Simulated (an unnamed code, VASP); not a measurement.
# Mg: VASP beside the unnamed code

INCAR

```
SYSTEM = Mg
PREC = Accurate
ENCUT = 520
EDIFF = 1E-8
ISMEAR = -1
SIGMA = 0.05
LREAL = .FALSE.
LASPH = .TRUE.
NELM = 100
ALGO = Normal
ISIF = 2
LWAVE = .FALSE.
LCHARG = .FALSE.
GGA = PE
LEFG = .TRUE.
NBANDS = 7
```

The input KPOINTS:

```
Automatic mesh
0
G
  16 16 16
  0 0 0
```

The input POSCAR:

```
Mg
1.0
   -1.4765000000      1.4765000000      1.4912650000
    1.4765000000     -1.4765000000      1.4912650000
    1.4765000000      1.4765000000     -1.4912650000
Mg
1
Direct
    0.0000000000      0.0000000000      0.0000000000
```

Input for the unnamed code:

```yaml
crystal:
  lattice:
    - [-1.4765, 1.4765, 1.491265]
    - [1.4765, -1.4765, 1.491265]
    - [1.4765, 1.4765, -1.491265]
  atoms:
    - { symbol: Mg, position: [0.0, 0.0, 0.0] }
kpoints:
  mp_grid: { grid: [16, 16, 16] }
scf:
  occupations: { method: fermi_dirac, width: 0.05 }
hamiltonian:
  xc: pbe
  pseudopotentials: { kind: all_electron, datasets: crystal }
output:
  forces: true
  stress: true
  eigenvalues: true
  efg: { contact_densities: true }
```

Change from the starting cell: zz strain of +1 %, crystal datasets.

Alike in both runs: task electric field gradients; functional PBE; k mesh 16 × 16 × 16; occupations fermi-dirac, width 0.05 eV; no spin polarisation.

|  | VASP | unnamed code |
| --- | --- | --- |
| version | VASP 6.6.1 | unnamed code |
| potentials or method | VASP PAW PBE potentials, release 64 (Mg), cutoff 520 eV | all-electron PAW with datasets made for the crystal, scalar-relativistic |

```tsv
	VASP	unnamed code	unnamed code less VASP
pressure (GPa)	61.1	60.3	-0.85
traceless stress, the component that is largest in VASP (GPa)	-0.51	-0.50	+0.010
size of Vzz on the site where it differs most (V/Å²)	0.6	0.7	+0.06
```

Both programs put the cell under a high pressure, so it lies far from rest at this level. The unnamed code ran all-electron here, and VASP with PAW potentials.

Noted on VASP's run: the cell as given lies far from equilibrium.

How long it took:

- unnamed code: 3.4 s of wall time on 1 thread of an Arm Neoverse V2, started by `dft run input.yaml --threads 1 --pin off --max-ram 3072MiB --backend cpu --events-out ev --progress --plain --runs-dir out`.

Each run was timed once on a shared host, so it is rough. A time includes anything else that the run computed. The unnamed code was a development build.
